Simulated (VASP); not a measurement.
# Pb (Fm-3m) in VASP: notebook

The runs below take Pb through single point, relaxation of cell and atoms, with PBE.

All numbers are computed with VASP 6.6.1; they aren't measurements. Logs are shortened: lines on timing, memory, paths and dates and some standing lists are left out, and cuts for length are marked.

## Step 1: The cell of the first run

It takes space group Fm-3m (No. 225, cubic). Conventional cell: a = 5.040 Å, b = 5.040 Å, c = 5.040 Å, α = 90.00°, β = 90.00°, γ = 90.00°. Pb (site symmetry m-3m) has 12 Pb at 3.56 Å within 4.7 Å.

## Step 2: Single point, PBE

INCAR

```
SYSTEM = Pb
PREC = Accurate ; ENCUT = 520
EDIFF = 1E-6 ; ISMEAR = 0
SIGMA = 0.1 ; LREAL = .FALSE.
LASPH = .TRUE. ; NELM = 100
ALGO = Fast ; ISIF = 2
LWAVE = .FALSE. ; LCHARG = .FALSE.
GGA = PE ; NBANDS = 13
```

KPOINTS

```
Automatic mesh
0
G
  14 14 14
  0 0 0
```

POSCAR

```
Pb
1.0
    0.0000000000      2.5202334501      2.5202334501
    2.5202334501      0.0000000000      2.5202334501
    2.5202334501      2.5202334501      0.0000000000
Pb
1
Direct
    0.0000000000      0.0000000000      0.0000000000
```

Potentials or basis: VASP PAW PBE potentials, release 64 (Pb_d).

The run is started by

```console
> cat potpaw_PBE.64/Pb_d/POTCAR > POTCAR
> mpirun -np 1 vasp_std > vasp.out
```

OUTCAR:

```text
SYSTEM = Pb
   PREC = Accurate
   ENCUT = 520
   EDIFF = 1E-6
   ISMEAR = 0
   LREAL = .FALSE.
   LASPH = .TRUE.
   NELM = 100
   ISIF = 2
   GGA = PE

 ion  position               nearest neighbor table
   1  0.000  0.000  0.000-

  LATTYP: Found a face centered cubic cell.
 ALAT       =     5.0404669002

  Lattice vectors:

 A1 = (   0.0000000000,   2.5202334501,   2.5202334501)
 A2 = (   2.5202334501,   0.0000000000,   2.5202334501)
 A3 = (   2.5202334501,   2.5202334501,   0.0000000000)

Analysis of symmetry for initial positions (statically):
=====================================================================
 Subroutine PRICEL returns:
 Original cell was already a primitive cell.

 Routine SETGRP: Setting up the symmetry group for a
 face centered cubic supercell.

 Subroutine GETGRP returns: Found 48 space group operations
 (whereof 48 operations were pure point group operations)
 out of a pool of 48 trial point group operations.

The static configuration has the point symmetry O_h .

Analysis of symmetry for dynamics (positions and initial velocities):
=====================================================================
 Subroutine PRICEL returns:
 Original cell was already a primitive cell.

 Routine SETGRP: Setting up the symmetry group for a
 face centered cubic supercell.

 Subroutine GETGRP returns: Found 48 space group operations
 (whereof 48 operations were pure point group operations)
 out of a pool of 48 trial point group operations.

The dynamic configuration has the point symmetry O_h .

 Subroutine INISYM returns: Found 48 space group operations
 (whereof 48 operations are pure point group operations),
 and found     1 'primitive' translations

----------------------------------------------------------------------------------------

                                     Primitive cell

  volume of cell :      32.0149

  direct lattice vectors                    reciprocal lattice vectors
     0.000000000  2.520233450  2.520233450    -0.198394319  0.198394319  0.198394319
     2.520233450  0.000000000  2.520233450     0.198394319 -0.198394319  0.198394319
     2.520233450  2.520233450  0.000000000     0.198394319  0.198394319 -0.198394319

  length of vectors
     3.564148325  3.564148325  3.564148325     0.343629041  0.343629041  0.343629041

  position of ions in fractional coordinates (direct lattice)
     0.000000000  0.000000000  0.000000000

  ion indices of the primitive-cell ions
   primitive index   ion index
                 1           1

----------------------------------------------------------------------------------------

 KPOINTS: Automatic mesh

Automatic generation of k-mesh.
 Grid dimensions read from file:
 generate k-points for:   14   14   14

 Generating k-lattice:

  Cartesian coordinates                     Fractional coordinates (reciprocal lattice)
    -0.014171023  0.014171023  0.014171023     0.071428571  0.000000000  0.000000000
     0.014171023 -0.014171023  0.014171023     0.000000000  0.071428571  0.000000000
     0.014171023  0.014171023 -0.014171023     0.000000000  0.000000000  0.071428571

  Length of vectors
     0.024544932  0.024544932  0.024544932

  Shift w.r.t. Gamma in fractional coordinates (k-lattice)
     0.000000000  0.000000000  0.000000000

 Subroutine IBZKPT returns following result:
 ===========================================

 Found    104 irreducible k-points:

 Following reciprocal coordinates:
            Coordinates               Weight
  0.000000  0.000000  0.000000      1.000000
  0.071429  0.000000  0.000000      8.000000
  0.142857  0.000000  0.000000      8.000000
  0.214286  0.000000  0.000000      8.000000
  0.285714  0.000000  0.000000      8.000000
  0.357143  0.000000  0.000000      8.000000
[... 16 lines left out ...]
  0.214286  0.142857  0.000000     24.000000
  0.285714  0.142857  0.000000     24.000000
 [... further k-points ...]
   k-points           NKPTS =    104   k-points in BZ     NKDIM =    104   number of bands    NBANDS=     13
   number of dos      NEDOS =    301   number of ions     NIONS =      1
   total plane-waves  NPLWV =  21952
   dimension x,y,z NGX =    28 NGY =   28 NGZ =   28
   dimension x,y,z NGXF=    56 NGYF=   56 NGZF=   56
   ions per type =               1
   NGX,Y,Z   is equivalent  to a cutoff of  13.06, 13.06, 13.06 a.u.
   NGXF,Y,Z  is equivalent  to a cutoff of  26.12, 26.12, 26.12 a.u.
 SYSTEM =  Pb
   PREC   = accura    normal or accurate (medium, high low for compatibility)
   ISTART =      0    job   : 0-new  1-cont  2-samecut
   ICHARG =      2    charge: 1-file 2-atom 10-const
   ISPIN  =      1    spin polarized calculation?
   LNONCOLLINEAR =      F non collinear calculations
   LSORBIT =      F    spin-orbit coupling
   LASPH  =      T    aspherical Exc in radial PAW
   ENCUT  =  520.0 eV  38.22 Ry    6.18 a.u.   6.63  6.63  6.63*2*pi/ulx,y,z
   NELM   =    100;   NELMIN=  2; NELMDL= -5     # of ELM steps
   EDIFF  = 0.1E-05   stopping-criterion for ELM
   LREAL  =      F    real-space projection
   EDIFFG = 0.1E-04   stopping-criterion for IOM
   NSW    =      0    number of steps for IOM
   IBRION =     -1    ionic relax: 0-MD 1-quasi-New 2-CG
   NFREE  =      0    steps in history (QN), initial steepest desc. (CG)
   ISIF   =      2    stress and relaxation
   ISYM   =      2    0-nonsym 1-usesym 2-fastsym
   POTIM  = 0.5000    time-step for ionic-motion
   TEBEG  =    0.0;   TEEND  =   0.0 temperature during run
   PSTRESS=    0.0 pullay stress
   NELECT =      14.0000    total number of electrons
   NUPDOWN=      -1.0000    fix difference up-down
   EMIN   =  10.00;   EMAX   =-10.00  energy-range for DOS
   EFERMI =   0.00;   METHOD = LEGACY
   ISMEAR =     0;   SIGMA  =   0.10  broadening in eV -4-tet -1-fermi 0-gaus
   EFERMI_NEDOS =   21; number of points for ismear=-14 and -15
   IALGO  =     68    algorithm
   IMIX   =      4    mixing-type and parameters
     AMIX     =   0.40;   BMIX     =  1.00
     AMIX_MAG =   1.60;   BMIX_MAG =  1.00
  volume/ion in A,a.u.               =      32.01       216.05
  Fermi-wavevector in a.u.,A,eV,Ry     =   1.242606  2.348185 21.008339  1.544069
  Thomas-Fermi vector in A             =   2.376953
   LORBIT       =      0    0 simple, 1 ext, 2 COOP (PROOUT), +10 PAW based schemes
   GGA     = PE    functional components
   LHFCALC =     F    Hartree Fock is set to
   AEXX    =    0.0000 exact exchange contribution
   IVDW    =     0    specifies the selected vdW correction
   LEPSILON=     F    determine dielectric tensor
   LRPA    =     F    only Hartree local field effects (RPA)
 non-spin polarized calculation
 RMM-DIIS sequential band-by-band and
 Gauss-broadening in eV      SIGMA  =   0.10
  energy-cutoff  :      520.00
  volume of cell :       32.01
 maximum number of plane-waves:       886
   NGX = 13   NGY = 13   NGZ = 13

 number of electron      14.0000003 magnetization

 Free energy of the ion-electron system (eV)
  ---------------------------------------------------
  ext. energy  EPLUGINS =         0.00000000
  ---------------------------------------------------
  free energy    TOTEN  =        -3.56887946 eV

  energy without entropy =       -3.56659810  energy(sigma->0) =       -3.56773878

 E-fermi :   6.6952     XC(G=0):  -9.9268

 val. band max:        6.6890658754   @ k =   0.3571   0.2857   0.0000
 cond. band min:       6.7432848724   @ k =  -0.2857   0.2857   0.0714
 fundamental gap:      0.0542189971
 Fermi energy:         6.6952462058

 k-point     1 :       0.0000    0.0000    0.0000
  band No.  band energies     occupation
      1     -10.3493      2.00000
      2     -10.3493      2.00000
      3     -10.3493      2.00000
      4     -10.2311      2.00000
      5     -10.2311      2.00000
      6      -4.7091      2.00000
      7      13.6840      0.00000
      8      13.6840      0.00000
      9      13.6840      0.00000
     10      16.4129      0.00000
     11      17.3415      0.00000
     12      18.7823      0.00000
     13      18.7823      0.00000

 k-point     2 :       0.0714    0.0000    0.0000
  band No.  band energies     occupation
      1     -10.3493      2.00000
      2     -10.3430      2.00000
      3     -10.3430      2.00000
      4     -10.2315      2.00000
      5     -10.2315      2.00000
      6      -4.6164      2.00000
      7      12.5485      0.00000
      8      13.5680      0.00000
      9      13.5680      0.00000
     10      16.1343      0.00000
     11      17.9229      0.00000
     12      18.9898      0.00000
     13      18.9900      0.00000

 k-point     3 :       0.1429    0.0000    0.0000
  band No.  band energies     occupation
      1     -10.3497      2.00000
      2     -10.3287      2.00000
      3     -10.3287      2.00000
      4     -10.2291      2.00000
      5     -10.2291      2.00000
      6      -4.3386      2.00000
      7      10.4893      0.00000
      8      13.2730      0.00000
      9      13.2730      0.00000
     10      15.7731      0.00000
     11      18.8852      0.00000
     12      19.4461      0.00000
     13      19.4567      0.00000

 k-point     4 :       0.2143    0.0000    0.0000
  band No.  band energies     occupation
      1     -10.3516      2.00000
      2     -10.3191      2.00000
      3     -10.3191      2.00000
      4     -10.2141      2.00000
      5     -10.2141      2.00000
      6      -3.8792      2.00000
      7       8.3716      0.00000
      8      12.9008      0.00000
      9      12.9008      0.00000
     10      15.5141      0.00000
     11      18.4061      0.00000
     12      19.0276      0.00000
     13      19.0284      0.00000

 k-point     5 :       0.2857    0.0000    0.0000
  band No.  band energies     occupation
      1     -10.3557      2.00000
      2     -10.3215      2.00000
      3     -10.3215      2.00000
      4     -10.1839      2.00000
      5     -10.1839      2.00000
      6      -3.2517      2.00000
      7       6.3931      1.99998
      8      12.5360      0.00000
      9      12.5360      0.00000
     10      15.3817      0.00000
     11      17.5122      0.00000
     12      18.4100      0.00000
     13      18.4100      0.00000

 k-point     6 :       0.3571    0.0000    0.0000
  band No.  band energies     occupation
      1     -10.3610      2.00000
      2     -10.3297      2.00000
      3     -10.3297      2.00000
      4     -10.1503      2.00000
      5     -10.1503      2.00000
      6      -2.4998      2.00000
      7       4.6540      2.00000
      8      12.2363      0.00000
      9      12.2363      0.00000
     10      15.3780      0.00000
     11      16.7799      0.00000
     12      17.9477      0.00000
     13      17.9477      0.00000

 k-point     7 :       0.4286    0.0000    0.0000
  band No.  band energies     occupation
      1     -10.3653      2.00000
      2     -10.3369      2.00000
      3     -10.3369      2.00000
      4     -10.1252      2.00000
      5     -10.1252      2.00000
      6      -1.7567      2.00000
      7       3.3117      2.00000
      8      12.0407      0.00000
      9      12.0407      0.00000
     10      15.5017      0.00000
     11      16.2158      0.00000
     12      17.6679      0.00000
     13      17.6679      0.00000
[... 193 lines left out ...]
 k-point    20 :      -0.1429    0.0714    0.0000
  band No.  band energies     occupation
      1     -10.3523      2.00000
      2     -10.3192      2.00000
      3     -10.3170      2.00000
      4     -10.2411      2.00000
      5     -10.2120      2.00000
      6      -4.1235      2.00000
      7       9.7431      0.00000
      8      11.8573      0.00000
      9      13.6384      0.00000
     10      16.1597      0.00000
     11      18.3104      0.00000
     12      18.7172      0.00000
     13      18.9349      0.00000

 k-point    21 :      -0.0714    0.0714    0.0000
  band No.  band energies     occupation
      1     -10.3518      2.00000
      2     -10.3353      2.00000
      3     -10.3293      2.00000
      4     -10.2383      2.00000
      5     -10.2247      2.00000
      6      -4.4620      2.00000
      7      11.5882      0.00000
      8      12.5740      0.00000
      9      13.7560      0.00000
     10      16.1415      0.00000
     11      18.1216      0.00000
     12      18.9011      0.00000
     13      19.4151      0.00000

 k-point    22 :       0.1429    0.1429    0.0000
  band No.  band energies     occupation
      1     -10.3752      2.00000
      2     -10.3022      2.00000
      3     -10.3022      2.00000
      4     -10.2589      2.00000
      5     -10.2114      2.00000
      6      -4.2153      2.00000
      7      11.2951      0.00000
      8      12.1000      0.00000
      9      12.1000      0.00000
     10      15.1464      0.00000
     11      16.9908      0.00000
     12      20.6354      0.00000
     13      20.9623      0.00000

 k-point    23 :       0.2143    0.1429    0.0000
  band No.  band energies     occupation
      1     -10.3828      2.00000
      2     -10.2887      2.00000
      3     -10.2825      2.00000
      4     -10.2625      2.00000
      5     -10.1978      2.00000
      6      -3.8779      2.00000
      7       9.7123      0.00000
      8      11.5793      0.00000
      9      11.8334      0.00000
     10      15.1486      0.00000
     11      16.1445      0.00000
     12      20.3339      0.00000
     13      21.3920      0.00000

 k-point    24 :       0.2857    0.1429    0.0000
  band No.  band energies     occupation
      1     -10.3825      2.00000
      2     -10.2995      2.00000
      3     -10.2759      2.00000
      4     -10.2395      2.00000
      5     -10.1718      2.00000
      6      -3.3646      2.00000
      7       7.8048      0.00000
      8      11.1880      0.00000
      9      11.3718      0.00000
     10      14.9780      0.00000
     11      16.4761      0.00000
     12      19.8856      0.00000
     13      20.7826      0.00000

 [... further k-points ...]
[... 5 lines left out ...]
  --------------------------------------------------------------------------------------
  -------------------------------------------------------------------------------------
  Total        0.0001126      0.0001126      0.0001126     -0.0000000     -0.0000000      0.0000000
  in kB        0.0056359      0.0056359      0.0056359     -0.0000000     -0.0000000      0.0000000
  external PRESSURE =       0.0056359 kB  Pullay stress =       0.0000000 kB

 VOLUME and BASIS-vectors are now :
 -----------------------------------------------------------------------------
  energy-cutoff  :      520.00
  volume of cell :       32.01
      direct lattice vectors                 reciprocal lattice vectors
     0.000000000  2.520233450  2.520233450    -0.198394319  0.198394319  0.198394319
     2.520233450  0.000000000  2.520233450     0.198394319 -0.198394319  0.198394319
     2.520233450  2.520233450  0.000000000     0.198394319  0.198394319 -0.198394319

 POSITION                                       TOTAL-FORCE (eV/Angst)
 -----------------------------------------------------------------------------------
      0.00000      0.00000      0.00000         0.000000      0.000000      0.000000
 -----------------------------------------------------------------------------------
    total drift:                               -0.000000     -0.000000     -0.000000

  FREE ENERGIE OF THE ION-ELECTRON SYSTEM (eV)
  ---------------------------------------------------
  free  energy   TOTEN  =        -3.5688794645 eV

  energy  without entropy=       -3.5665981016  energy(sigma->0) =       -3.56773878
```

It took 33 s on 1 thread of Intel Xeon Platinum 8259CL at 2.50GHz (Skylake/Cascade Lake), shared host; peak memory 0.18 GiB.

Results:

```yaml
Free_energy: -3.5689 eV
Pressure: 0.0 GPa
Band_gap_on_the_k_mesh: zero (bands 7 and 8 overlap by 8.44 eV)
```

Caveat: spin-orbit coupling is left out, which moves the levels of the heavy elements.

## Step 3: Relaxation of cell and atoms, PBE

This run uses another cell than the first one, of 31.91 Å³/atom.

INCAR

```
SYSTEM = Pb
PREC = Accurate
ENCUT = 600
EDIFF = 1E-7
ISMEAR = 0
SIGMA = 0.1
LREAL = .False.
LASPH = .True.
NELM = 80
ALGO = Normal
ISIF = 3
LWAVE = .False.
LCHARG = .False.
GGA = PE
IBRION = 2
NSW = 80
EDIFFG = -0.01
```

KPOINTS

```
regular mesh
0
Gamma
  14 14 14
  0 0 0
```

POSCAR

```
Pb
1.0
    0.0000000000      2.5173903557      2.5173903557
    2.5173903557      0.0000000000      2.5173903557
    2.5173903557      2.5173903557      0.0000000000
Pb
1
Direct
    0.0000000000      0.0000000000      0.0000000000
```

Potentials or basis: VASP PAW PBE potentials, release 64 (Pb_d).

The run is started by

```console
> cat potpaw_PBE.64/Pb_d/POTCAR > POTCAR
> mpirun -np 1 vasp_std > vasp.out
```

Wall time 37 s (1 thread of Intel Xeon Platinum 8259CL at 2.50GHz (Skylake/Cascade Lake), shared host); peak memory 0.19 GiB.

It converged, with:

```
Free energy                           : -3.5689 eV
Relaxed volume                        : 32.04 Å³/atom
Relaxed cell                          : a = 3.565 Å, b = 3.565 Å, c = 3.565 Å, α = 60.00°, β = 60.00°, γ = 60.00°
Space group after relaxing (to 0.1 Å) : Fm-3m (No. 225)
Energy gained by relaxing             : 0.1 meV/atom
Ionic steps                           : 2
Pressure after relaxing               : 0.0 GPa
Band gap on the k mesh                : zero (bands 7 and 8 overlap by 8.44 eV)
```

Final structure:
```
CELL_PARAMETERS angstrom
0.00000 2.52089 2.52089
2.52089 0.00000 2.52089
2.52089 2.52089 0.00000
ATOMIC_POSITIONS crystal
Pb 0.00000 0.00000 0.00000
```

Levels at points of the mesh, in eV from the Fermi level:
```
           k point  band 5  band 6  band 7  band 8  band 9  band 10
(0.00, 0.00, 0.00)  -16.92  -11.40    6.98    6.98    6.98     9.72
(0.50, 0.00, 0.00)  -16.81   -8.09   -3.94    5.27    5.27     8.98
(0.50, 0.50, 0.00)  -16.78   -6.80   -3.06    1.98    1.98     5.22
```

Caveat: spin-orbit coupling is left out, which moves the levels of the heavy elements.

The gap in the log of VASP goes by the Fermi energy; the results here count the filled bands.